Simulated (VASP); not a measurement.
# TiO2 (P1) in VASP: a series of runs

Aim: see how the results for TiO2 move with the level of theory and the settings. Levels: r2SCAN, PBEsol+U, LDA, PBE. Tasks: single point, relaxation of cell and atoms.

All numbers are computed with VASP 6.6.1; they aren't measurements. Logs are shortened: lines on timing, memory, paths and dates and some standing lists are left out, and cuts for length are marked.

### 1 The cell of the first run

The typed cell holds 9 atoms: a = 2.968 Å, b = 4.708 Å, c = 7.241 Å, α = 88.08°, β = 78.18°, γ = 90.00°.

### 2 Single point, r2SCAN

Input file POSCAR:

```
TiO2
1.0
    2.9682645463      0.0000000000      0.0000000000
    0.0002080834      4.7076067549      0.0000000000
    1.4835696211      0.2423534620      7.0834647979
Ti O
3 6
Direct
    0.0033718700      0.0003888100      0.0007031900
    0.3446402100      0.4802596500      0.3169598700
    0.6617081400      0.5204743600      0.6844963600
    0.4400381600      0.1854376900      0.1285388000
    0.7779263400      0.2977287500      0.4518780700
    0.1012362400      0.3089534200      0.8062432200
    0.9064972100      0.6918369900      0.1951715700
    0.2294071500      0.7030072800      0.5495147300
    0.5680256700      0.8153000600      0.8728271800
```

Input file INCAR.step1:

```
SYSTEM = TiO2
PREC = Accurate
ENCUT = 660
ISMEAR = 0
SIGMA = 0.01
LREAL = .FALSE.
LASPH = .TRUE.
NELM = 120
NBANDS = 46
GGA = PE
ALGO = Normal
EDIFF = 1E-5
LWAVE = .TRUE.
LCHARG = .FALSE.
GGA_COMPAT = .FALSE.
```

Input file INCAR.step2:

```
SYSTEM = TiO2
PREC = Accurate
ENCUT = 660
EDIFF = 1E-6
ISMEAR = 0
SIGMA = 0.01
LREAL = .FALSE.
LASPH = .TRUE.
NELM = 120
ALGO = Normal
ISIF = 2
LWAVE = .FALSE.
LCHARG = .TRUE.
METAGGA = R2SCAN
LMIXTAU = .TRUE.
LELF = .TRUE.
LVHAR = .TRUE.
NBANDS = 46
ISTART = 1
GGA_COMPAT = .FALSE.
```

Input file KPOINTS:

```
regular mesh
0
G
  8 6 4
  0 0 0
```

Potentials or basis: VASP PAW PBE potentials, release 64 (Ti_sv, O).

Started as:

```bash
$ cat potpaw_PBE.64/Ti_sv/POTCAR potpaw_PBE.64/O/POTCAR > POTCAR
$ cp INCAR.step1 INCAR
$ mpirun -np 1 vasp_std > vasp.out
$ cp INCAR.step2 INCAR
$ mpirun -np 1 vasp_std > vasp.out
```

OUTCAR:

```text
SYSTEM = TiO2
   PREC = Accurate
   ENCUT = 660
   EDIFF = 1E-6
   ISMEAR = 0
   LREAL = .FALSE.
   LASPH = .TRUE.
   NELM = 120
   ISIF = 2
   METAGGA = R2SCAN
   ISTART = 1

 ion  position               nearest neighbor table
   1  0.003  0.000  0.001-   9 1.96   4 1.96   4 1.96   9 1.96   7 1.97   6 1.97
   2  0.345  0.480  0.317-   5 1.95   5 1.95   4 1.96   7 1.97   7 1.97   8 1.98
   3  0.662  0.520  0.684-   8 1.95   8 1.95   9 1.96   6 1.97   6 1.97   5 1.98
   4  0.440  0.185  0.129-   1 1.96   2 1.96   1 1.96
   5  0.778  0.298  0.452-   2 1.95   2 1.95   3 1.98
   6  0.101  0.309  0.806-   1 1.97   3 1.97   3 1.97
   7  0.906  0.692  0.195-   2 1.97   1 1.97   2 1.97
   8  0.229  0.703  0.550-   3 1.95   3 1.95   2 1.98
   9  0.568  0.815  0.873-   1 1.96   3 1.96   1 1.96

  LATTYP: Found a triclinic cell.
 ALAT       =     7.2412145089
 B/A-ratio  =     0.4099125282
 C/A-ratio  =     0.6501128718
 COS(alpha) =     0.0000442015
 COS(beta)  =     0.0334776766
 COS(gamma) =     0.2048785627

  Lattice vectors:

 A1 = (   1.4835696211,   0.2423534620,   7.0834647979)
 A2 = (   2.9682645463,   0.0000000000,   0.0000000000)
 A3 = (   0.0002080834,   4.7076067549,   0.0000000000)

Analysis of symmetry for initial positions (statically):
=====================================================================
 Subroutine PRICEL returns:
 Original cell was already a primitive cell.

 Routine SETGRP: Setting up the symmetry group for a
 triclinic supercell.

 Subroutine GETGRP returns: Found  1 space group operations
 (whereof  1 operations were pure point group operations)
 out of a pool of  2 trial point group operations.

The static configuration has the point symmetry C_1 .

Analysis of symmetry for dynamics (positions and initial velocities):
=====================================================================
 Subroutine PRICEL returns:
 Original cell was already a primitive cell.

 Routine SETGRP: Setting up the symmetry group for a
 triclinic supercell.

 Subroutine GETGRP returns: Found  1 space group operations
 (whereof  1 operations were pure point group operations)
 out of a pool of  2 trial point group operations.

The dynamic configuration has the point symmetry C_1 .

 Subroutine INISYM returns: Found  1 space group operations
 (whereof  1 operations are pure point group operations),
 and found     1 'primitive' translations
[... 114 lines left out ...]
   NFREE  =      0    steps in history (QN), initial steepest desc. (CG)
   ISIF   =      2    stress and relaxation
   ISYM   =      2    0-nonsym 1-usesym 2-fastsym
   POTIM  = 0.5000    time-step for ionic-motion
   TEBEG  =    0.0;   TEEND  =   0.0 temperature during run
   PSTRESS=    0.0 pullay stress
   NELECT =      72.0000    total number of electrons
   NUPDOWN=      -1.0000    fix difference up-down
   EMIN   =  10.00;   EMAX   =-10.00  energy-range for DOS
   EFERMI =   0.00;   METHOD = LEGACY
   ISMEAR =     0;   SIGMA  =   0.01  broadening in eV -4-tet -1-fermi 0-gaus
   EFERMI_NEDOS =   21; number of points for ismear=-14 and -15
   IALGO  =     38    algorithm
   IMIX   =      4    mixing-type and parameters
     AMIX     =   0.40;   BMIX     =  1.00
     AMIX_MAG =   1.60;   BMIX_MAG =  1.00
  volume/ion in A,a.u.               =      11.00        74.22
  Fermi-wavevector in a.u.,A,eV,Ry     =   1.472322  2.782285 29.493788  2.167732
  Thomas-Fermi vector in A             =   2.587351
   LORBIT       =      0    0 simple, 1 ext, 2 COOP (PROOUT), +10 PAW based schemes
   METAGGA = R2SCAN    functional components
   LHFCALC =     F    Hartree Fock is set to
   AEXX    =    0.0000 exact exchange contribution
   IVDW    =     0    specifies the selected vdW correction
   LEPSILON=     F    determine dielectric tensor
   LRPA    =     F    only Hartree local field effects (RPA)
 non-spin polarized calculation
 Gauss-broadening in eV      SIGMA  =   0.01
  energy-cutoff  :      660.00
  volume of cell :       98.98
 maximum number of plane-waves:      3834
 NGX is ok and might be reduce to    28

 number of electron      72.0000005 magnetization

 Free energy of the ion-electron system (eV)
  ---------------------------------------------------
  ext. energy  EPLUGINS =         0.00000000
  ---------------------------------------------------
  free energy    TOTEN  =      -104.39718581 eV

  energy without entropy =     -104.39718581  energy(sigma->0) =     -104.39718581

 E-fermi :   3.6215     XC(G=0): -11.7119

 val. band max:        3.5553024114   @ k =   0.0000   0.0000   0.2500
 cond. band min:       6.1881197108   @ k =   0.0000   0.0000   0.0000
 fundamental gap:      2.6328172994
 Fermi energy:         3.6215333074

 k-point     1 :       0.0000    0.0000    0.0000
  band No.  band energies     occupation
      1     -55.3923      2.00000
      2     -55.2405      2.00000
      3     -55.2064      2.00000
      4     -30.6285      2.00000
      5     -30.6184      2.00000
      6     -30.5565      2.00000
[... 1165 lines left out ...]
     45       7.8622      0.00000
     46       9.3885      0.00000

 [... further k-points ...]

------------------------ aborting loop because EDIFF is reached ----------------------------------------

  FORCE on cell =-STRESS in cart. coord.  units (eV):
  Direction    XX          YY          ZZ          XY          YZ          ZX
  --------------------------------------------------------------------------------------
  -------------------------------------------------------------------------------------
  Total       -0.0918174     -0.1746968     -0.1666612     -0.0111009     -0.0322368      0.0046452
  in kB       -1.4862334     -2.8277894     -2.6977178     -0.1796889     -0.5218117      0.0751918
  external PRESSURE =      -2.3372468 kB  Pullay stress =       0.0000000 kB

 VOLUME and BASIS-vectors are now :
 -----------------------------------------------------------------------------
  energy-cutoff  :      660.00
  volume of cell :       98.98
      direct lattice vectors                 reciprocal lattice vectors
     2.968264546  0.000000000  0.000000000     0.336897195 -0.000014891 -0.070559655
     0.000208083  4.707606755  0.000000000     0.000000000  0.212422161 -0.007267806
     1.483569621  0.242353462  7.083464798     0.000000000  0.000000000  0.141173850

 POSITION                                       TOTAL-FORCE (eV/Angst)
 -----------------------------------------------------------------------------------
      0.01105      0.00200      0.00498         0.002947     -0.001732      0.001810
      1.49332      2.33769      2.24517         0.007345      0.006484      0.025768
      2.97973      2.61608      4.84861         0.001968     -0.002825     -0.029371
      1.49688      0.90412      0.91050        -0.002729     -0.013118     -0.012721
      2.97955      1.51110      3.20086         0.006748      0.047823      0.001231
      1.49668      1.64983      5.71100        -0.003347      0.004369     -0.022015
      2.98042      3.30420      1.38249        -0.001666     -0.006180      0.021239
      1.49633      3.44266      3.89247        -0.004808     -0.049244      0.000314
      2.98112      4.04964      6.18264        -0.006459      0.014423      0.013745
 -----------------------------------------------------------------------------------
    total drift:                                0.000090      0.001380      0.000675

  FREE ENERGIE OF THE ION-ELECTRON SYSTEM (eV)
  ---------------------------------------------------
  free  energy   TOTEN  =      -104.3971858058 eV

  energy  without entropy=     -104.3971858058  energy(sigma->0) =     -104.39718581
```

OUTCAR.step1:

```text
SYSTEM = TiO2
   PREC = Accurate
   ENCUT = 660
   ISMEAR = 0
   LREAL = .FALSE.
   LASPH = .TRUE.
   NELM = 120
[... 1429 lines left out ...]
      2.98042      3.30420      1.38249        -0.000648      0.050036     -0.000534
      1.49633      3.44266      3.89247        -0.003933      0.172362     -0.023344
      2.98112      4.04964      6.18264        -0.005268     -0.004135     -0.040230
 -----------------------------------------------------------------------------------
    total drift:                               -0.000517      0.000271     -0.000271

  FREE ENERGIE OF THE ION-ELECTRON SYSTEM (eV)
  ---------------------------------------------------
  free  energy   TOTEN  =       -80.3077071096 eV

  energy  without entropy=      -80.3077071096  energy(sigma->0) =      -80.30770711
```

It took 28 min on 1 thread of Intel Xeon Platinum 8488C (Sapphire Rapids), shared host; peak memory 0.6 GiB.

What came out:

```
Free energy            : -104.3972 eV
Pressure               : -0.2 GPa
Largest force          : 0.049 eV/Å
Band gap on the k mesh : 2.63 eV (least direct gap 2.69 eV)
```

Forces on the atoms (eV/Å):
```
Ti   0.003 -0.002  0.002
Ti   0.007  0.006  0.026
Ti   0.002 -0.003 -0.029
O   -0.003 -0.013 -0.013
O    0.007  0.048  0.001
O   -0.003  0.004 -0.022
O   -0.002 -0.006  0.021
O   -0.005 -0.049  0.000
O   -0.006  0.014  0.014
```

Stress tensor (GPa, compression positive):
```
-0.15 -0.02  0.01
-0.02 -0.28 -0.05
 0.01 -0.05 -0.27
```

Caveat: the PAW data sets were made with another functional, which shifts forces and pressure a little.

### 3 Relaxation of cell and atoms, PBEsol+U

Input file INCAR:

```
SYSTEM = TiO2
PREC = Accurate
ENCUT = 600
EDIFF = 1E-7
ISMEAR = -1
SIGMA = 0.05
LREAL = .FALSE.
LASPH = .TRUE.
NELM = 150
ALGO = Normal
ISIF = 3
LWAVE = .FALSE.
LCHARG = .FALSE.
LMAXMIX = 4
LDAU = .TRUE.
LDAUTYPE = 2
LDAUL = 2 -1
LDAUU = 3 0
LDAUJ = 0 0
LDAUPRINT = 1
GGA = PS
IBRION = 2
NSW = 60
EDIFFG = -0.01
KPAR = 4
```

Input file KPOINTS:

```
Automatic mesh
0
G
  9 6 4
  0 0 0
```

POSCAR is that of step 2.

Potentials or basis: VASP PAW PBE potentials, release 64 (Ti_sv, O).

Started as:

```bash
$ cat potpaw_PBE.64/Ti_sv/POTCAR potpaw_PBE.64/O/POTCAR > POTCAR
$ mpirun -np 4 vasp_std > vasp.out
```

Wall time 14 min (4 MPI ranks of Intel Xeon 6975P-C (Granite Rapids), shared host); peak memory 0.53 GiB.

Results (log left out):

```
Free energy                           : -77.7790 eV
Relaxed volume                        : 11.15 Å³/atom
Relaxed cell                          : a = 2.987 Å, b = 4.727 Å, c = 7.266 Å, α = 88.20°, β = 78.14°, γ = 90.00°
Space group after relaxing (to 0.1 Å) : C2/m (No. 12)
Energy gained by relaxing             : 1.6 meV/atom
Ionic steps                           : 16
Pressure after relaxing               : 0.0 GPa
Largest force after relaxing          : 0.010 eV/Å
Band gap on the k mesh                : 2.59 eV (least direct gap 2.64 eV)
```

Forces in eV/Å, atoms in the order of the input:
```
Ti  -0.005  0.000  0.000
Ti  -0.006 -0.005 -0.003
Ti  -0.003  0.004  0.004
O    0.002 -0.002 -0.005
O    0.000  0.001 -0.002
O    0.003 -0.008 -0.004
O    0.003  0.008  0.004
O    0.002 -0.001  0.002
O    0.004  0.001  0.004
```

Step by step:
```csv
step,energy change (eV),largest force (eV/Å),pressure (GPa),volume (Å³)
1,0.0000,0.1885,3.11,98.98
2,0.0154,0.4256,-4.23,102.07
3,-0.0132,0.0700,0.02,100.21
4,-0.0132,0.0686,0.08,100.19
5,-0.0138,0.0581,0.05,100.28
6,-0.0138,0.0541,0.04,100.28
7,-0.0139,0.0342,-0.04,100.34
8,-0.0139,0.0127,-0.02,100.32
9,-0.0139,0.0116,0.02,100.31
10,-0.0140,0.0172,0.11,100.28
11,-0.0140,0.0169,0.09,100.29
12,-0.0140,0.0172,0.04,100.32
13,-0.0140,0.0224,-0.06,100.38
14,-0.0140,0.0199,-0.03,100.36
15,-0.0140,0.0148,-0.02,100.36
16,-0.0141,0.0098,0.01,100.36
```

Final structure:
```yaml
crystal:
  lattice:
    - [2.98695, -0.00008, 0.00013]
    - [0.00008, 4.72724, -0.00486]
    - [1.49320, 0.23600, 7.10741]
  atoms:
    - { symbol: Ti, position: [0.00386, 0.00038, 0.00070] }
    - { symbol: Ti, position: [0.34589, 0.48212, 0.31687] }
    - { symbol: Ti, position: [0.66180, 0.51864, 0.68452] }
    - { symbol: O, position: [0.43973, 0.18538, 0.12832] }
    - { symbol: O, position: [0.77827, 0.29825, 0.45153] }
    - { symbol: O, position: [0.10077, 0.30900, 0.80611] }
    - { symbol: O, position: [0.90627, 0.69175, 0.19529] }
    - { symbol: O, position: [0.22899, 0.70250, 0.54989] }
    - { symbol: O, position: [0.56728, 0.81536, 0.87310] }
```

Levels at points of the mesh, in eV from the valence-band top:
| k point | band 33 | band 34 | band 35 | band 36 | band 37 | band 38 | band 39 | band 40 |
| --- | --- | --- | --- | --- | --- | --- | --- | --- |
| (0.00, 0.00, 0.00) | -0.52 | -0.40 | -0.29 | -0.05 | 2.59 | 2.99 | 3.06 | 3.18 |
| (0.00, 0.50, 0.00) | -1.16 | -0.96 | -0.85 | -0.80 | 2.62 | 2.95 | 3.07 | 3.28 |
| (0.00, 0.00, 0.50) | -0.93 | -0.82 | -0.32 | -0.14 | 2.68 | 2.94 | 3.10 | 3.26 |
| (0.00, 0.50, 0.50) | -0.91 | -0.81 | -0.76 | -0.28 | 2.64 | 2.84 | 3.00 | 3.14 |

Eigenvalues of the final occupation matrices:
| site | spin | trace | eigenvalues |
| --- | --- | --- | --- |
| site 1 d | 1 | 0.81 | 0.08 0.10 0.10 0.25 0.27 |
| site 1 d | 2 | 0.81 | 0.08 0.10 0.10 0.25 0.27 |
| site 2 d | 1 | 0.83 | 0.10 0.10 0.11 0.26 0.27 |
| site 2 d | 2 | 0.83 | 0.10 0.10 0.11 0.26 0.27 |
| site 3 d | 1 | 0.83 | 0.10 0.10 0.11 0.26 0.27 |
| site 3 d | 2 | 0.83 | 0.10 0.10 0.11 0.26 0.27 |

Caveat: the PAW data sets were made with another functional, which shifts forces and pressure a little. A k mesh can miss the band edges.

### 4 Relaxation of cell and atoms, r2SCAN

POSCAR is that of step 3.

Input file INCAR.step1:

```
SYSTEM = TiO2
PREC = Accurate ; ENCUT = 600
ISMEAR = -1 ; SIGMA = 0.05
LREAL = .FALSE. ; LASPH = .TRUE.
NELM = 60 ; GGA = PE
ALGO = Normal ; EDIFF = 1E-4
LWAVE = .TRUE. ; LCHARG = .FALSE.
KPAR = 4
```

Input file INCAR.step2:

```
SYSTEM = TiO2
PREC = Accurate ; ENCUT = 600
EDIFF = 1E-6 ; ISMEAR = -1
SIGMA = 0.05 ; LREAL = .FALSE.
LASPH = .TRUE. ; NELM = 60
ALGO = Normal ; ISIF = 3
LWAVE = .FALSE. ; LCHARG = .FALSE.
METAGGA = R2SCAN ; LMIXTAU = .TRUE.
IBRION = 2 ; NSW = 60
EDIFFG = -0.01 ; ISTART = 1
KPAR = 4
```

Input file KPOINTS:

```
regular mesh
0
G
  9 6 4
  0 0 0
```

Started as:

```bash
$ cat potpaw_PBE.64/Ti_sv/POTCAR potpaw_PBE.64/O/POTCAR > POTCAR
$ cp INCAR.step1 INCAR
$ mpirun -np 4 vasp_std > vasp.out
$ cp INCAR.step2 INCAR
$ mpirun -np 4 vasp_std > vasp.out
```

Wall time 14 min (4 MPI ranks of Intel Xeon 6975P-C (Granite Rapids), shared host); peak memory 0.55 GiB.

Results (log left out):

| Item | Value |
| --- | --- |
| Free energy | -104.3844 eV |
| Relaxed volume | 11.00 Å³/atom |
| Relaxed cell | a = 2.969 Å, b = 4.706 Å, c = 7.240 Å, α = 88.11°, β = 78.17°, γ = 90.00° |
| Space group after relaxing (to 0.1 Å) | C2/m (No. 12) |
| Energy gained by relaxing | 0.0 meV/atom |
| Ionic steps | 7 |
| Pressure after relaxing | 0.0 GPa |
| Largest force after relaxing | 0.009 eV/Å |
| Band gap on the k mesh | 2.64 eV (least direct gap 2.70 eV) |

Forces on the atoms (eV/Å):
```
Ti   0.001  0.000  0.001
Ti   0.006  0.007  0.002
Ti   0.001 -0.007 -0.003
O   -0.002  0.004  0.001
O    0.001  0.001 -0.004
O   -0.002 -0.007 -0.001
O    0.000  0.008  0.001
O   -0.001 -0.001  0.005
O   -0.003 -0.004 -0.001
```

Step by step:
```
step  energy change (eV)  largest force (eV/Å)  pressure (GPa)  volume (Å³)
   1              0.0000                0.0484           -0.15        98.98
   2              0.0000                0.0444            0.33        98.83
   3             -0.0002                0.0165            0.12        98.90
   4             -0.0002                0.0168            0.12        98.90
   5             -0.0002                0.0120            0.00        98.97
   6             -0.0002                0.0125            0.00        98.96
   7             -0.0002                0.0092           -0.02        98.96
```

Final structure:
```
Ti O
1.0
     2.96920   -0.00009    0.00004
     0.00007    4.70620   -0.00104
     1.48412    0.24067    7.08216
Ti O
3 6
Direct
  0.00344 0.00037 0.00071
  0.34489 0.48050 0.31702
  0.66185 0.52024 0.68439
  0.43997 0.18532 0.12849
  0.77806 0.29817 0.45188
  0.10120 0.30891 0.80602
  0.90635 0.69186 0.19540
  0.22932 0.70257 0.54952
  0.56776 0.81544 0.87291
```

Levels at points of the mesh, in eV from the valence-band top:
```tsv
k point	band 34	band 35	band 36	band 37	band 38	band 39
(0.00, 0.00, 0.00)	-0.40	-0.28	-0.06	2.64	3.05	3.20
(0.00, 0.50, 0.00)	-0.97	-0.87	-0.79	2.71	3.08	3.17
(0.00, 0.00, 0.50)	-0.84	-0.31	-0.15	2.77	3.04	3.21
(0.00, 0.50, 0.50)	-0.79	-0.75	-0.27	2.71	2.94	3.06
```

Caveat: the PAW data sets were made with another functional, which shifts forces and pressure a little. A k mesh can miss the band edges.

### 5 Relaxation of cell and atoms, LDA

Input file INCAR:

```
SYSTEM = TiO2
ALGO = Normal
EDIFF = 1E-7
EDIFFG = -0.01
ENCUT = 600
GGA_COMPAT = .FALSE.
IBRION = 2
ISIF = 3
ISMEAR = -1
LASPH = .TRUE.
LCHARG = .FALSE.
LREAL = .FALSE.
LWAVE = .FALSE.
NELM = 120
NELMIN = 4
NSW = 60
PREC = Accurate
SIGMA = 0.05
```

Input file KPOINTS:

```
k-points
0
G
  7 5 3
  0 0 0
```

POSCAR is that of step 4.

Potentials or basis: VASP PAW LDA potentials, release 64 (Ti_sv, O).

Started as:

```bash
$ cat potpaw_LDA.64/Ti_sv/POTCAR potpaw_LDA.64/O/POTCAR > POTCAR
$ mpirun -np 1 vasp_std > vasp.out
```

It took 46 min on 1 thread of Intel Xeon 6975P-C (Granite Rapids), shared host; peak memory 0.36 GiB.

Results (log left out):

```yaml
Free_energy: -87.8455 eV
Relaxed_volume: 10.60 Å³/atom
Relaxed_cell: a = 2.930 Å, b = 4.633 Å, c = 7.179 Å, α = 88.74°, β = 78.23°, γ = 90.00°
Space_group_after_relaxing_to_0.1_Å: C2/m (No. 12)
Energy_gained_by_relaxing: 9.7 meV/atom
Ionic_steps: 43
Pressure_after_relaxing: 0.0 GPa
Largest_force_after_relaxing: 0.007 eV/Å
Band_gap_on_the_k_mesh: 2.30 eV (least direct gap 2.31 eV)
```

Forces on the atoms (eV/Å):
```
Ti   0.002  0.002  0.003
Ti   0.005  0.001 -0.001
Ti   0.002 -0.004 -0.002
O   -0.002  0.004 -0.004
O    0.000 -0.001  0.006
O   -0.002  0.000  0.001
O   -0.001  0.002 -0.003
O   -0.001  0.003 -0.003
O   -0.002 -0.006  0.002
```

The path:
| step | energy change (eV) | largest force (eV/Å) | pressure (GPa) | volume (Å³) |
| --- | --- | --- | --- | --- |
| 1 | 0.0000 | 0.4179 | -7.83 | 98.98 |
| 3 | -0.0821 | 0.2002 | -0.37 | 96.00 |
| 5 | -0.0855 | 0.1500 | 0.02 | 95.61 |
| 7 | -0.0862 | 0.0924 | -0.09 | 95.52 |
| 9 | -0.0867 | 0.0232 | -0.01 | 95.50 |
| 11 | -0.0869 | 0.0127 | -0.05 | 95.45 |
| 13 | -0.0870 | 0.0269 | 0.08 | 95.38 |
| 15 | -0.0870 | 0.0122 | 0.01 | 95.41 |
| 17 | -0.0870 | 0.0199 | -0.04 | 95.42 |
| 19 | -0.0871 | 0.0123 | 0.01 | 95.39 |
| 21 | -0.0871 | 0.0252 | 0.08 | 95.35 |
| 23 | -0.0872 | 0.0300 | -0.06 | 95.37 |
| 25 | -0.0872 | 0.0182 | -0.01 | 95.36 |
| 27 | -0.0873 | 0.0156 | 0.02 | 95.35 |
| 29 | -0.0873 | 0.0202 | -0.01 | 95.35 |
| 31 | -0.0874 | 0.0319 | 0.01 | 95.35 |
| 33 | -0.0875 | 0.0189 | 0.01 | 95.36 |
| 35 | -0.0875 | 0.0501 | -0.03 | 95.38 |
| 37 | -0.0876 | 0.0176 | 0.00 | 95.37 |
| 39 | -0.0877 | 0.0301 | 0.08 | 95.37 |
| 41 | -0.0877 | 0.0129 | -0.01 | 95.40 |
| 43 | -0.0877 | 0.0067 | -0.02 | 95.40 |

Final structure:
```
Ti O
1.0
     2.93030   -0.00011    0.00009
     0.00003    4.63322   -0.02669
     1.46480    0.19823    7.02546
Ti O
3 6
Direct
  0.00344 0.00036 0.00070
  0.34462 0.48627 0.31790
  0.66221 0.51449 0.68353
  0.44089 0.19119 0.12660
  0.77943 0.29665 0.44915
  0.10264 0.30186 0.80305
  0.90489 0.69889 0.19837
  0.22796 0.70409 0.55224
  0.56677 0.80959 0.87480
```

Levels at points of the mesh, in eV from the valence-band top:
| k point | band 34 | band 35 | band 36 | band 37 | band 38 | band 39 |
| --- | --- | --- | --- | --- | --- | --- |
| (0.00, 0.00, 0.00) | -0.33 | -0.24 | -0.01 | 2.30 | 2.73 | 2.85 |

(Part 1 of 2 ends here.)
